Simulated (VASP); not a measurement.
Here is a VASP 6.6.1 calculation.

File INCAR:

```
PREC = Accurate
ENCUT = 520
EDIFF = 1E-6
ISMEAR = -1
SIGMA = 0.05
LREAL = F
LASPH = T
NELM = 150
ALGO = Normal
ISIF = 2
LWAVE = F
LCHARG = F
ISPIN = 2
MAGMOM = 0.322 0.322
LORBIT = 11
LMAXMIX = 4
GGA = B5
ALDAX = 1.0
AGGAX = 1.0
AGGAC = 1.0
ALDAC = 0.0
NBANDS = 21
```

KPOINTS

```
regular mesh
0
Gamma
  14 14 8
```

POSCAR

```
Pd
1.0
    2.9303937157      0.0000000000      0.0000000000
   -1.4651968578      2.5377954009      0.0000000000
    0.0000000000      0.0000000000      4.9473220942
Pd
2
Direct
    0.3333333333      0.6666666667      0.2500000000
    0.6666666667      0.3333333333      0.7500000000
```

Potentials or basis: VASP PAW PBE potentials, release 64 (Pd).

The run is started by

```sh
$ cat potpaw_PBE.64/Pd/POTCAR > POTCAR
$ mpirun -np 1 vasp_std > vasp.out
```

Q: What does it give for the net moment?

A: 0.77 μB per cell.

Q: What does it give for the pressure?

A: -10.6 GPa.

Stress tensor (GPa, compression positive):
```
-10.43   0.00   0.00
  0.00 -10.43   0.00
  0.00   0.00 -10.79
```

Caveat: the cell stands under tension; the PAW data sets were made with another functional, which shifts forces and pressure a little.

The BLYP single point behind this (2 atoms in its input) took 68 s of wall time on one MPI rank of Intel Xeon Platinum 8559C (Emerald Rapids). The host was shared with other jobs, which can slow a run.
